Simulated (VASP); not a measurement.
# K (P6_3/mmc) in VASP: notebook

The runs below take K through single point, with PBE+D3(BJ).

Everything below comes from runs of VASP 6.6.1. Logs are shortened: lines on timing, memory, paths and dates and some standing lists are left out, and cuts for length are marked.

## 1. The cell of the first run

The structure is hexagonal, space group P6_3/mmc (No. 194). Conventional cell: a = 4.615 Å, b = 4.615 Å, c = 15.012 Å, α = 90.00°, β = 90.00°, γ = 120.00°.

This isn't the form of K at room conditions, which is bcc.

## 2. Single point, PBE+D3(BJ)

Input file INCAR:

```
PREC     = Accurate       # precision mode
ENCUT    = 520            # plane-wave cutoff, eV
EDIFF    = 1E-7           # SCF threshold, eV
ISMEAR   = 0              # smearing method
SIGMA    = 0.1            # smearing width, eV
LREAL    = False          # projectors in reciprocal space
LASPH    = True           # aspherical terms in the spheres
NELM     = 100            # most SCF steps
ALGO     = Normal         # electronic algorithm
ISIF     = 2              # what is computed and relaxed
LWAVE    = False          # write WAVECAR
LCHARG   = False          # write CHGCAR
GGA      = PE             # functional
IVDW     = 12             # dispersion correction
NBANDS   = 26             # bands
```

Input file KPOINTS:

```
Automatic mesh
0
Gamma
  12 12 4
```

Input file POSCAR:

```
K
1.0
    4.6146036413      0.0000000000      0.0000000000
   -2.3073018206      3.9963639817      0.0000000000
    0.0000000000      0.0000000000     15.0121763284
K
4
Direct
    0.0000000000      0.0000000000      0.0000000000
    0.3333333333      0.6666666667      0.7500000000
    0.0000000000      0.0000000000      0.5000000000
    0.6666666667      0.3333333333      0.2500000000
```

Potentials or basis: VASP PAW PBE potentials, release 64 (K_sv).

On the command line:

```console
cat potpaw_PBE.64/K_sv/POTCAR > POTCAR
mpirun -np 1 vasp_std > vasp.out
```

OUTCAR:

```text
PREC = Accurate
   ENCUT = 520
   EDIFF = 1E-7
   ISMEAR = 0
   LREAL = False
   LASPH = True
   NELM = 100
   ISIF = 2
   GGA = PE
   IVDW = 12
 IVDW          = 12

 ion  position               nearest neighbor table
   1  0.000  0.000  0.000-
   2  0.333  0.667  0.750-
   3  0.000  0.000  0.500-
   4  0.667  0.333  0.250-

  LATTYP: Found a hexagonal cell.
 ALAT       =     4.6146036413
 C/A-ratio  =     3.2531886800

  Lattice vectors:

 A1 = (   4.6146036413,   0.0000000000,   0.0000000000)
 A2 = (  -2.3073018206,   3.9963639817,   0.0000000000)
 A3 = (   0.0000000000,   0.0000000000,  15.0121763284)

Analysis of symmetry for initial positions (statically):
=====================================================================
 Subroutine PRICEL returns:
 Original cell was already a primitive cell.

 Routine SETGRP: Setting up the symmetry group for a
 hexagonal supercell.

 Subroutine GETGRP returns: Found 24 space group operations
 (whereof 12 operations were pure point group operations)
 out of a pool of 24 trial point group operations.

The static configuration has the point symmetry D_3d.
 The point group associated with its full space group is D_6h.

Analysis of symmetry for dynamics (positions and initial velocities):
=====================================================================
 Subroutine PRICEL returns:
 Original cell was already a primitive cell.

 Routine SETGRP: Setting up the symmetry group for a
 hexagonal supercell.

 Subroutine GETGRP returns: Found 24 space group operations
 (whereof 12 operations were pure point group operations)
 out of a pool of 24 trial point group operations.

The dynamic configuration has the point symmetry D_3d.
 The point group associated with its full space group is D_6h.

 Subroutine INISYM returns: Found 24 space group operations
 (whereof 12 operations are pure point group operations),
 and found     1 'primitive' translations

----------------------------------------------------------------------------------------

                                     Primitive cell

  volume of cell :     276.8491

  direct lattice vectors                    reciprocal lattice vectors
     4.614603641  0.000000000  0.000000000     0.216703335  0.125113729  0.000000000
    -2.307301821  3.996363982  0.000000000     0.000000000  0.250227458  0.000000000
     0.000000000  0.000000000 15.012176328     0.000000000  0.000000000  0.066612594

  length of vectors
     4.614603641  4.614603641 15.012176328     0.250227458  0.250227458  0.066612594

  position of ions in fractional coordinates (direct lattice)
     0.000000000  0.000000000  0.000000000
     0.333333333  0.666666667  0.750000000
     0.000000000  0.000000000  0.500000000
     0.666666667  0.333333333  0.250000000

  ion indices of the primitive-cell ions
   primitive index   ion index
                 1           1
                 2           2
                 3           3
                 4           4

----------------------------------------------------------------------------------------

 KPOINTS: Automatic mesh

Automatic generation of k-mesh.
 Grid dimensions read from file:
 generate k-points for:   12   12    4

 Generating k-lattice:

  Cartesian coordinates                     Fractional coordinates (reciprocal lattice)
     0.018058611  0.010426144  0.000000000     0.083333333 -0.000000000  0.000000000
     0.000000000  0.020852288  0.000000000     0.000000000  0.083333333  0.000000000
     0.000000000  0.000000000  0.016653148     0.000000000  0.000000000  0.250000000

  Length of vectors
     0.020852288  0.020852288  0.016653148

  Shift w.r.t. Gamma in fractional coordinates (k-lattice)
     0.000000000  0.000000000  0.000000000

 Subroutine IBZKPT returns following result:
 ===========================================

 Found     57 irreducible k-points:

 Following reciprocal coordinates:
            Coordinates               Weight
  0.000000  0.000000  0.000000      1.000000
  0.083333 -0.000000  0.000000      6.000000
  0.166667 -0.000000  0.000000      6.000000
  0.250000 -0.000000  0.000000      6.000000
  0.333333 -0.000000  0.000000      6.000000
  0.416667 -0.000000  0.000000      6.000000
[... 16 lines left out ...]
  0.250000 -0.000000  0.250000     12.000000
  0.333333 -0.000000  0.250000     12.000000
 [... further k-points ...]
   k-points           NKPTS =     57   k-points in BZ     NKDIM =     57   number of bands    NBANDS=     26
   number of dos      NEDOS =    301   number of ions     NIONS =      4
   total plane-waves  NPLWV = 145152
   dimension x,y,z NGX =    36 NGY =   36 NGZ =  112
   dimension x,y,z NGXF=    72 NGYF=   72 NGZF=  224
   ions per type =               4
   NGX,Y,Z   is equivalent  to a cutoff of  12.97, 12.97, 12.40 a.u.
   NGXF,Y,Z  is equivalent  to a cutoff of  25.94, 25.94, 24.81 a.u.
 SYSTEM =  unknown system
   PREC   = accura    normal or accurate (medium, high low for compatibility)
   ISTART =      0    job   : 0-new  1-cont  2-samecut
   ICHARG =      2    charge: 1-file 2-atom 10-const
   ISPIN  =      1    spin polarized calculation?
   LNONCOLLINEAR =      F non collinear calculations
   LSORBIT =      F    spin-orbit coupling
   LASPH  =      T    aspherical Exc in radial PAW
   ENCUT  =  520.0 eV  38.22 Ry    6.18 a.u.   8.58  8.58 27.91*2*pi/ulx,y,z
   NELM   =    100;   NELMIN=  2; NELMDL= -5     # of ELM steps
   EDIFF  = 0.1E-06   stopping-criterion for ELM
   LREAL  =      F    real-space projection
   EDIFFG = 0.1E-05   stopping-criterion for IOM
   NSW    =      0    number of steps for IOM
   IBRION =     -1    ionic relax: 0-MD 1-quasi-New 2-CG
   NFREE  =      0    steps in history (QN), initial steepest desc. (CG)
   ISIF   =      2    stress and relaxation
   ISYM   =      2    0-nonsym 1-usesym 2-fastsym
   POTIM  = 0.5000    time-step for ionic-motion
   TEBEG  =    0.0;   TEEND  =   0.0 temperature during run
   PSTRESS=    0.0 pullay stress
   NELECT =      36.0000    total number of electrons
   NUPDOWN=      -1.0000    fix difference up-down
   EMIN   =  10.00;   EMAX   =-10.00  energy-range for DOS
   EFERMI =   0.00;   METHOD = LEGACY
   ISMEAR =     0;   SIGMA  =   0.10  broadening in eV -4-tet -1-fermi 0-gaus
   EFERMI_NEDOS =   21; number of points for ismear=-14 and -15
   IALGO  =     38    algorithm
   IMIX   =      4    mixing-type and parameters
     AMIX     =   0.40;   BMIX     =  1.00
     AMIX_MAG =   1.60;   BMIX_MAG =  1.00
  volume/ion in A,a.u.               =      69.21       467.07
  Fermi-wavevector in a.u.,A,eV,Ry     =   0.829395  1.567329  9.359389  0.687896
  Thomas-Fermi vector in A             =   1.941934
   LORBIT       =      0    0 simple, 1 ext, 2 COOP (PROOUT), +10 PAW based schemes
   GGA     = PE    functional components
   LHFCALC =     F    Hartree Fock is set to
   AEXX    =    0.0000 exact exchange contribution
   IVDW    =    12    specifies the selected vdW correction
   LEPSILON=     F    determine dielectric tensor
   LRPA    =     F    only Hartree local field effects (RPA)
 non-spin polarized calculation
 Gauss-broadening in eV      SIGMA  =   0.10
  energy-cutoff  :      520.00
  volume of cell :      276.85
 maximum number of plane-waves:      7501
 NGX is ok and might be reduce to    36

 number of electron      35.9999996 magnetization

 Free energy of the ion-electron system (eV)
  ---------------------------------------------------
  ext. energy  EPLUGINS =         0.00000000
  ---------------------------------------------------
  free energy    TOTEN  =        -4.18578798 eV

  energy without entropy =       -4.17307698  energy(sigma->0) =       -4.17943248

 E-fermi :   0.0199     XC(G=0):  -5.7992

 val. band max:        0.0141341542   @ k =   0.2500   0.2500   0.2500
 cond. band min:       0.0533002697   @ k =   0.4167   0.0833   0.5000
 fundamental gap:      0.0391661154
 Fermi energy:         0.0199078823

 k-point     1 :       0.0000    0.0000    0.0000
  band No.  band energies     occupation
      1     -32.0747      2.00000
      2     -32.0723      2.00000
      3     -32.0720      2.00000
      4     -32.0696      2.00000
      5     -15.6039      2.00000
      6     -15.5630      2.00000
[... 18 lines left out ...]
     25       4.0795      0.00000
     26       4.1784      0.00000

 k-point     2 :       0.0833   -0.0000    0.0000
  band No.  band energies     occupation
      1     -32.0744      2.00000
      2     -32.0721      2.00000
      3     -32.0717      2.00000
      4     -32.0695      2.00000
      5     -15.6020      2.00000
      6     -15.5635      2.00000
[... 18 lines left out ...]
     25       3.9511      0.00000
     26       3.9936      0.00000

 k-point     3 :       0.1667   -0.0000    0.0000
  band No.  band energies     occupation
      1     -32.0736      2.00000
      2     -32.0715      2.00000
      3     -32.0711      2.00000
      4     -32.0691      2.00000
      5     -15.5968      2.00000
      6     -15.5663      2.00000
[... 18 lines left out ...]
     25       3.4460      0.00000
     26       3.4687      0.00000

 k-point     4 :       0.2500   -0.0000    0.0000
  band No.  band energies     occupation
      1     -32.0724      2.00000
      2     -32.0707      2.00000
      3     -32.0703      2.00000
      4     -32.0686      2.00000
      5     -15.5893      2.00000
      6     -15.5747      2.00000
[... 18 lines left out ...]
     25       3.0119      0.00000
     26       3.0238      0.00000
[... 496 lines left out ...]
      1     -32.0734      2.00000
      2     -32.0722      2.00000
      3     -32.0705      2.00000
      4     -32.0693      2.00000
      5     -15.5944      2.00000
      6     -15.5778      2.00000
[... 18 lines left out ...]
     25       3.4030      0.00000
     26       3.5872      0.00000

 k-point    23 :       0.2500   -0.0000    0.2500
  band No.  band energies     occupation
      1     -32.0723      2.00000
      2     -32.0713      2.00000
      3     -32.0698      2.00000
      4     -32.0688      2.00000
      5     -15.5883      2.00000
      6     -15.5801      2.00000
[... 18 lines left out ...]
     25       2.9608      0.00000
     26       3.1886      0.00000

 k-point    24 :       0.3333   -0.0000    0.2500
  band No.  band energies     occupation
      1     -32.0711      2.00000
      2     -32.0703      2.00000
      3     -32.0691      2.00000
      4     -32.0683      2.00000
      5     -15.5894      2.00000
      6     -15.5838      2.00000
[... 18 lines left out ...]
     25       2.6736      0.00000
     26       2.8035      0.00000

 [... further k-points ...]

------------------------ aborting loop because EDIFF is reached ----------------------------------------

 Edisp (eV)   -0.48118

 E8    (eV) :    -0.2588

  FORCE on cell =-STRESS in cart. coord.  units (eV):
  Direction    XX          YY          ZZ          XY          YZ          ZX
  --------------------------------------------------------------------------------------
  -------------------------------------------------------------------------------------
  Total      -0.02740    -0.02740    -0.05119    -0.00000     0.00000     0.00000
  in kB      -0.15855    -0.15855    -0.29622    -0.00000     0.00000     0.00000
  external pressure =       -0.20 kB  Pullay stress =        0.00 kB

 VOLUME and BASIS-vectors are now :
 -----------------------------------------------------------------------------
  energy-cutoff  :      520.00
  volume of cell :      276.85
      direct lattice vectors                 reciprocal lattice vectors
     4.614603641  0.000000000  0.000000000     0.216703335  0.125113729  0.000000000
    -2.307301821  3.996363982  0.000000000     0.000000000  0.250227458  0.000000000
     0.000000000  0.000000000 15.012176328     0.000000000  0.000000000  0.066612594

 POSITION                                       TOTAL-FORCE (eV/Angst)
 -----------------------------------------------------------------------------------
      0.00000      0.00000      0.00000        -0.000000      0.000000      0.000000
     -0.00000      2.66424     11.25913         0.000000      0.000000      0.000000
      0.00000      0.00000      7.50609        -0.000000      0.000000      0.000000
      2.30730      1.33212      3.75304        -0.000000     -0.000000     -0.000000
 -----------------------------------------------------------------------------------
    total drift:                                0.000000      0.000000      0.000000

  FREE ENERGIE OF THE ION-ELECTRON SYSTEM (eV)
  ---------------------------------------------------
  free  energy   TOTEN  =        -4.6669644207 eV

  energy  without entropy=       -4.6542534179  energy(sigma->0) =       -4.66060892
```

Wall time 7.1 min (1 thread of Intel Xeon Platinum 8259CL at 2.50GHz (Skylake/Cascade Lake), shared host); peak memory 0.57 GiB.

What came out:

| Property | Result |
| --- | --- |
| Free energy | -4.6670 eV |
| Pressure | 0.0 GPa |
| Band gap on the k mesh | zero (bands 18 and 19 overlap by 2.39 eV) |
| Dispersion energy per atom | -0.120 eV |

## 3. Single point, PBE+D3(BJ) (strain along c alone, the other axes held: -3.0 %)

Input file INCAR:

```
  PREC = Accurate
  ENCUT = 520
  EDIFF = 1E-6
  ISMEAR = 0
  SIGMA = 0.1
  LREAL = F
  LASPH = T
  NELM = 100
  ALGO = Fast
  ISIF = 2
  LWAVE = F
  LCHARG = F
  GGA = PE
  IVDW = 12
  NBANDS = 26
```

Input file KPOINTS:

```
regular mesh
0
Gamma
  12 12 4
```

Changes to POSCAR since step 2:

```diff
@@ -4,3 +4,3 @@
    -2.3073018206      3.9963639817      0.0000000000
-    0.0000000000      0.0000000000     15.0121763284
+    0.0000000000      0.0000000000     14.5618110385
 K
```

Potentials or basis: VASP PAW PBE potentials, release 64 (K_sv).

On the command line:

```console
cat potpaw_PBE.64/K_sv/POTCAR > POTCAR
mpirun -np 1 vasp_std > vasp.out
```

OUTCAR:

```text
PREC = Accurate
   ENCUT = 520
   EDIFF = 1E-6
   ISMEAR = 0
   LREAL = F
   LASPH = T
   NELM = 100
   ISIF = 2
   GGA = PE
   IVDW = 12
 IVDW          = 12

 ion  position               nearest neighbor table
   1  0.000  0.000  0.000-
   2  0.333  0.667  0.750-
   3  0.000  0.000  0.500-
   4  0.667  0.333  0.250-

  LATTYP: Found a hexagonal cell.
 ALAT       =     4.6146036413
 C/A-ratio  =     3.1555930196

  Lattice vectors:

 A1 = (   4.6146036413,   0.0000000000,   0.0000000000)
 A2 = (  -2.3073018206,   3.9963639817,   0.0000000000)
 A3 = (   0.0000000000,   0.0000000000,  14.5618110385)

Analysis of symmetry for initial positions (statically):
=====================================================================
 Subroutine PRICEL returns:
 Original cell was already a primitive cell.

 Routine SETGRP: Setting up the symmetry group for a
 hexagonal supercell.

 Subroutine GETGRP returns: Found 24 space group operations
 (whereof 12 operations were pure point group operations)
 out of a pool of 24 trial point group operations.

The static configuration has the point symmetry D_3d.
 The point group associated with its full space group is D_6h.

Analysis of symmetry for dynamics (positions and initial velocities):
=====================================================================
 Subroutine PRICEL returns:
 Original cell was already a primitive cell.

 Routine SETGRP: Setting up the symmetry group for a
 hexagonal supercell.

 Subroutine GETGRP returns: Found 24 space group operations
 (whereof 12 operations were pure point group operations)
 out of a pool of 24 trial point group operations.

[... 118 lines left out ...]
   EMIN   =  10.00;   EMAX   =-10.00  energy-range for DOS
   EFERMI =   0.00;   METHOD = LEGACY
   ISMEAR =     0;   SIGMA  =   0.10  broadening in eV -4-tet -1-fermi 0-gaus
   EFERMI_NEDOS =   21; number of points for ismear=-14 and -15
   IALGO  =     68    algorithm
   IMIX   =      4    mixing-type and parameters
     AMIX     =   0.40;   BMIX     =  1.00
     AMIX_MAG =   1.60;   BMIX_MAG =  1.00
  volume/ion in A,a.u.               =      67.14       453.06
  Fermi-wavevector in a.u.,A,eV,Ry     =   0.837859  1.583323  9.551385  0.702007
  Thomas-Fermi vector in A             =   1.951818
   LORBIT       =      0    0 simple, 1 ext, 2 COOP (PROOUT), +10 PAW based schemes
   GGA     = PE    functional components
   LHFCALC =     F    Hartree Fock is set to
   AEXX    =    0.0000 exact exchange contribution
   IVDW    =    12    specifies the selected vdW correction
   LEPSILON=     F    determine dielectric tensor
   LRPA    =     F    only Hartree local field effects (RPA)
 non-spin polarized calculation
 RMM-DIIS sequential band-by-band and
 Gauss-broadening in eV      SIGMA  =   0.10
  energy-cutoff  :      520.00
  volume of cell :      268.54
 maximum number of plane-waves:      7290
 NGX is ok and might be reduce to    36

 number of electron      35.9999998 magnetization

 Free energy of the ion-electron system (eV)
  ---------------------------------------------------
  ext. energy  EPLUGINS =         0.00000000
  ---------------------------------------------------
  free energy    TOTEN  =        -4.16527854 eV

  energy without entropy =       -4.15308043  energy(sigma->0) =       -4.15917949

 E-fermi :   0.0957     XC(G=0):  -5.8754

 val. band max:        0.0945987643   @ k =   0.4167   0.0833   0.5000
 cond. band min:       0.1222300035   @ k =   0.0833   0.0000   0.2500
 fundamental gap:      0.0276312392
 Fermi energy:         0.0956673424

 k-point     1 :       0.0000    0.0000    0.0000
  band No.  band energies     occupation
      1     -31.9883      2.00000
      2     -31.9852      2.00000
      3     -31.9846      2.00000
      4     -31.9815      2.00000
      5     -15.5301      2.00000
      6     -15.4812      2.00000
[... 685 lines left out ...]
     25       2.7848      0.00000
     26       2.9052      0.00000

 [... further k-points ...]

------------------------ aborting loop because EDIFF is reached ----------------------------------------

 Edisp (eV)   -0.49578

 E8    (eV) :    -0.2663

  FORCE on cell =-STRESS in cart. coord.  units (eV):
  Direction    XX          YY          ZZ          XY          YZ          ZX
  --------------------------------------------------------------------------------------
  -------------------------------------------------------------------------------------
  Total       0.08682     0.08682     0.39058     0.00000     0.00000     0.00000
  in kB       0.51800     0.51800     2.33029     0.00000     0.00000     0.00000
  external pressure =        1.12 kB  Pullay stress =        0.00 kB

 VOLUME and BASIS-vectors are now :
 -----------------------------------------------------------------------------
  energy-cutoff  :      520.00
  volume of cell :      268.54
      direct lattice vectors                 reciprocal lattice vectors
     4.614603641  0.000000000  0.000000000     0.216703335  0.125113729  0.000000000
    -2.307301821  3.996363982  0.000000000     0.000000000  0.250227458  0.000000000
     0.000000000  0.000000000 14.561811039     0.000000000  0.000000000  0.068672777

 POSITION                                       TOTAL-FORCE (eV/Angst)
 -----------------------------------------------------------------------------------
      0.00000      0.00000      0.00000        -0.000000     -0.000000      0.000000
     -0.00000      2.66424     10.92136        -0.000000      0.000000      0.000000
      0.00000      0.00000      7.28091        -0.000000     -0.000000      0.000000
      2.30730      1.33212      3.64045         0.000000     -0.000000      0.000000
 -----------------------------------------------------------------------------------
    total drift:                               -0.000000      0.000000      0.000000

  FREE ENERGIE OF THE ION-ELECTRON SYSTEM (eV)
  ---------------------------------------------------
  free  energy   TOTEN  =        -4.6610587868 eV

  energy  without entropy=       -4.6488606820  energy(sigma->0) =       -4.65495973
```

Wall time 4.6 min (1 thread of AMD EPYC 9R45 (Zen 5), shared host); peak memory 0.51 GiB.

Results:

* Free energy: -4.6611 eV
* Pressure: 0.1 GPa
* Band gap on the k mesh: zero (bands 18 and 19 overlap by 2.35 eV)
* Dispersion energy per atom: -0.124 eV

Caveat: the cell differs from its parent crystal (strain along c alone, the other axes held: -3.0 %).

(Part 1 of 2 ends here.)

The gap in the log of VASP goes by the Fermi energy; the results here count the filled bands.